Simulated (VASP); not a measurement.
K:

```xyz
1
Lattice="-2.6180 2.6180 2.6180 2.6180 -2.6180 2.6180 2.6180 2.6180 -2.6180" Properties=species:S:1:pos:R:3 pbc="T T T"
K     0.0000    0.0000    0.0000
```

Base run:

* Program: VASP 6.6.1
* Functional: PBE
* Potentials or basis: VASP PAW PBE potentials, release 64 (K_sv)
* Cutoff: 500 eV
* k mesh: 6 × 6 × 6
* Occupations: gaussian, width 0.1 eV
* Spin: collinear spin
* Starting moments: [-0.1] μB

Its results: pressure 0.1 GPa; net moment -0.18 μB per cell.

Q: The run is repeated on the same cell with these changes: k mesh from 6 × 6 × 6 to 4 × 4 × 4; moments at the start from [-0.1] to [-3.0]. What comes out?

A: Pressure 0.1 GPa; net moment 0.34 μB per cell; site moments K +0.02 μB.

Caveats: some runs use coarse meshes; a moment this small can come from the mesh or the smearing (at least some runs).

Of two timed runs behind this (PBE single point), the shorter took 11 s of wall time and the longer 26 s, on one MPI rank of AMD EPYC 9R45 (Zen 5). Launch command: `mpirun -np 1 vasp_std > vasp.out`. The hosts were shared, so the times are rough.
